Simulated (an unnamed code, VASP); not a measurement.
# Two plane-wave programs on LiCl

Contents of INCAR:

```
SYSTEM = LiCl
ALGO = Normal ; EDIFF = 1E-6
EDIFFG = -0.025 ; ENCUT = 600
GGA = PE ; IBRION = 2
ISIF = 3 ; ISMEAR = 0
LASPH = .TRUE. ; LCHARG = .FALSE.
LREAL = .FALSE. ; LWAVE = .FALSE.
NELM = 80 ; NSW = 80
PREC = Accurate ; SIGMA = 0.1
```

The input KPOINTS:

```
k-points
0
G
  4 2 2
  0 0 0
```

Contents of POSCAR:

```
LiCl
1.0
    0.0351485088      2.5288529048      2.5850646486
    5.2204507046      2.6645456292     -2.6504603555
   -5.1505965423      2.5243944494     -2.6509032107
Li Cl
4 4
Direct
    0.0043561513     -0.0016589286      1.0029249544
    0.5043356767      0.4991151982      1.0031235851
    0.5016268634      0.0001936137      0.4939578840
   -0.0000595056      0.5056774752      0.4965111751
   -0.0015468522      0.2610205714      0.7497869512
    0.5048079955      0.7436525260      0.7404410466
    0.5012596391      0.2464278981      0.2505231734
   -0.0147799683      0.7455716460      0.2627312302
```

Input for the unnamed code:

```yaml
crystal:
  lattice:
    - [0.0351485088, 2.5288529048, 2.5850646486]
    - [5.2204507046, 2.6645456292, -2.6504603555]
    - [-5.1505965423, 2.5243944494, -2.6509032107]
  atoms:
    - { symbol: Li, position: [0.0043561513, -0.0016589286, 1.0029249544] }
    - { symbol: Li, position: [0.5043356767, 0.4991151982, 1.0031235851] }
    - { symbol: Li, position: [0.5016268634, 0.0001936137, 0.493957884] }
    - { symbol: Li, position: [-5.95056e-05, 0.5056774752, 0.4965111751] }
    - { symbol: Cl, position: [-0.0015468522, 0.2610205714, 0.7497869512] }
    - { symbol: Cl, position: [0.5048079955, 0.743652526, 0.7404410466] }
    - { symbol: Cl, position: [0.5012596391, 0.2464278981, 0.2505231734] }
    - { symbol: Cl, position: [-0.0147799683, 0.745571646, 0.2627312302] }
basis:
  ecutwfc: 420
kpoints:
  mp_grid: { grid: [4, 2, 2] }
hamiltonian:
  xc: pbe
scf:
  occupations: { method: gaussian, width: 0.1 }
  lower_state_search: "off"
output:
  forces: true
  stress: true
  eigenvalues: true
relax:
  adjacent_minimum: "off"
  f_tol: 0.025
  max_steps: 60
  cell: { stress_tol: 0.25 }
```

Change from the starting cell: cell x4, atoms moved at random (sigma 0.05 Å) and cell strained at random (1.5 %), then relaxed without symmetry.

Alike in both runs: task relaxation of cell and atoms; functional PBE; k mesh 4 × 2 × 2; occupations gaussian, width 0.1 eV; no spin polarisation.

```csv
,VASP,unnamed code
version,VASP 6.6.1,unnamed code
potentials or method,"VASP PAW PBE potentials, release 64 (Li_sv, Cl)","scalar-relativistic, plane waves, PAW"
plane-wave cutoff (eV),600,420
valence electrons in the cell,40,40
```

|  | VASP | unnamed code | unnamed code less VASP |
| --- | --- | --- | --- |
| gap on the k mesh at the Fermi level, each at its own relaxed structure (eV) | 6.28 | 6.24 | -0.038 |
| relaxed volume (Å³/atom) | 17.03 | 17.12 | +0.085 |
| relaxed length of the cell vector where the two differ most in proportion (Å) | 6.292 | 6.310 | +0.0179 |

The k mesh is coarse, so the values compare programs but aren't converged. Noted on VASP's run: the cutoff is under 1.25 times that of the potentials, so the pressure is a little rough.

Run times:

|  | unnamed code | VASP |
| --- | --- | --- |
| wall time | 15 s | not given |
| run on | 1 thread | 1 core |
| processor | Arm Neoverse V1 | AMD EPYC 9R45 (Zen 5) |
| launch command | `dft run input.yaml --threads 1 --pin off --max-ram 2560MiB --backend cpu --events-out ev --progress --plain --runs-dir out` | `mpirun -np 1 vasp_std > vasp.out` |

Each run was timed once on a host shared with other jobs, which can slow it. The unnamed code's time covers its whole relaxation, of 4 steps. The unnamed code was a development build. These times show the scale of the cost.
